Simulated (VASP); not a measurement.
Runs of VASP 6.6.1 on SrCo3. The structure is that of space group Pm-3m (No. 221), or close to it. The cells are those of the table. 

| cell | gap on the mesh (eV) | pressure (GPa) | moment (μB) |
| --- | --- | --- | --- |
| a = 3.947 Å, 4 atoms | none | -2.0 | 4.12 |
| a = 3.962 Å, 4 atoms | none | (b) | (c) |
| a = 4.088 Å, 4 atoms | none | -8.9 | (a) |
| a = 4.207 Å, 4 atoms | none | -12.0 | 4.33 |

Alike in all rows: task single point; level PBEsol; potentials or basis VASP PAW PBE potentials, release 64 (Sr_sv, Co); spin collinear, ferromagnetic start; k mesh 8 × 8 × 8; cutoff (eV) 520; smearing gaussian 0.05 eV.

Problem. Estimate the missing entries.

Solution. (a) 4.19; (b) -2.9; (c) 4.14.

Caveats: the PAW data sets were made with another functional, which shifts forces and pressure a little; the cell stands under tension (at least some runs).

A k mesh can miss the band edges, and the runs leave out spin-orbit coupling on Sr.

A gap of «none» marks levels without a gap at the run's occupations.

Cost: 4 timed runs behind this (PBEsol single point; inputs of 4 atoms) took 91 s to 1.7 min of wall time each, on one MPI rank of AMD EPYC 9R45 (Zen 5). Launch command: `mpirun -np 1 vasp_std > vasp.out`. The hosts were shared with other jobs, which can slow a run.
